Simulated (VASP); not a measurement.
Input of a VASP 6.6.1 run:

The input INCAR:

```
SYSTEM = Al5GaN6
  PREC = Accurate
  ENCUT = 600
  EDIFF = 1E-7
  ISMEAR = 0
  SIGMA = 0.1
  LREAL = .False.
  LASPH = .True.
  NELM = 60
  ALGO = Normal
  ISIF = 3
  LWAVE = .False.
  LCHARG = .False.
  GGA = PE
  IBRION = 2
  NSW = 90
  EDIFFG = -0.04
```

Contents of KPOINTS:

```
regular mesh
0
Gamma
  4 4 4
  0 0 0
```

The input POSCAR:

```
Al5GaN6
1.0
    2.3631182100     -7.0893546400      0.0000000000
    2.3631182100      7.0893546400      0.0000000000
    0.0000000000      0.0000000000      4.7262364200
Al Ga N
5 1 6
Direct
    0.3333333300      0.6666666700      0.0000000000
    0.8333333300      0.1666666700      0.5000000000
    0.6666666700      0.3333333300      0.0000000000
    0.1666666700      0.8333333300      0.5000000000
    0.0000000000      0.0000000000      0.0000000000
    0.5000000000      0.5000000000      0.5000000000
    0.6666666700      0.3333333300      0.5000000000
    0.1666666700      0.8333333300      0.0000000000
    0.0000000000      0.0000000000      0.5000000000
    0.5000000000      0.5000000000      0.0000000000
    0.3333333300      0.6666666700      0.5000000000
    0.8333333300      0.1666666700      0.0000000000
```

Potentials or basis: VASP PAW PBE potentials, release 64 (Al, Ga_d, N).

Command:

```bash
$ cat potpaw_PBE.64/Al/POTCAR potpaw_PBE.64/Ga_d/POTCAR potpaw_PBE.64/N/POTCAR > POTCAR
$ mpirun -np 1 vasp_std > vasp.out
```

**Question.** What does it give for the relaxed volume?

**Answer.** 8.66 Å³/atom.

**Question.** Estimate the space group after relaxing (to 0.1 Å).

**Answer.** Cmmm (No. 65).

**Question.** Estimate the relaxed cell.

**Answer.** a = 6.494 Å, b = 6.494 Å, c = 4.106 Å, α = 90.00°, β = 90.00°, γ = 143.14°.

Final structure:
```
Al Ga N
1.0
     2.05314   -6.16134    0.00000
     2.05314    6.16134    0.00000
     0.00000    0.00000    4.10563
Al Ga N
5 1 6
Direct
  0.33240 0.66760 0.00000
  0.83320 0.16680 0.50000
  0.66760 0.33240 0.00000
  0.16680 0.83320 0.50000
  0.00000 0.00000 0.00000
  0.50000 0.50000 0.50000
  0.67038 0.32962 0.50000
  0.16590 0.83410 0.00000
  0.00000 0.00000 0.50000
  0.50000 0.50000 0.00000
  0.32962 0.67038 0.50000
  0.83410 0.16590 0.00000
```

Caveat: the volume moved by over 15 % at a fixed basis, so the end points are rough.

Time and hardware: the PBE cell relaxation behind this (12 atoms in its input) took 13 min of wall time on one MPI rank of AMD EPYC 9R45 (Zen 5). The host was shared with other jobs, which can slow a run.
